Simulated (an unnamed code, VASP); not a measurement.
# ZrH in VASP and in the unnamed code

```
CELL_PARAMETERS angstrom
3.19143 0.00000 0.00000
0.00000 3.19143 0.00000
0.00000 0.00000 4.99587
ATOMIC_POSITIONS crystal
Zr 0.00000 0.50000 0.00000
Zr 0.50000 0.00000 0.50000
H 0.00000 0.00000 0.75000
H 0.00000 0.00000 0.25000
```

Alike in both runs: functional PBEsol; k mesh 14 × 14 × 8; occupations fermi-dirac, width 0.15 eV; no spin polarisation.

The unnamed code relaxed the structure, and its values are those at the end. VASP's run is a single point on that final structure, the one shown.

```csv
,VASP,unnamed code
version,VASP 6.6.1,unnamed code
potentials or method,"VASP PAW PBE potentials, release 64 (Zr_sv, H), cutoff 520 eV","scalar-relativistic, plane waves, PAW"
valence electrons in the cell,26,26
```

|  | VASP | unnamed code | unnamed code less VASP |
| --- | --- | --- | --- |
| gap on the k mesh at the Fermi level (eV) | none | none | - |
| pressure (GPa) | 0.0 | 0.0 | -0.04 |

VASP's potentials were made for PBE, not for PBEsol. A gap of «none» marks a metal or a gap that the smearing closes.

Run times:

|  | VASP | unnamed code |
| --- | --- | --- |
| wall time | not given | 31 s |
| run on | 1 core | 1 thread |
| processor | Intel Xeon Platinum 8488C (Sapphire Rapids) | Arm Neoverse V2 |
| launch command | `mpirun -np 1 vasp_std > vasp.out` | `dft run input.yaml --threads 1 --pin off --max-ram 3072MiB --backend cpu --events-out ev --progress --plain --runs-dir out` |

Each time is that of a single run on a shared host, so it is rough. The unnamed code's time covers its whole relaxation, of 4 steps. The unnamed code was a development build.
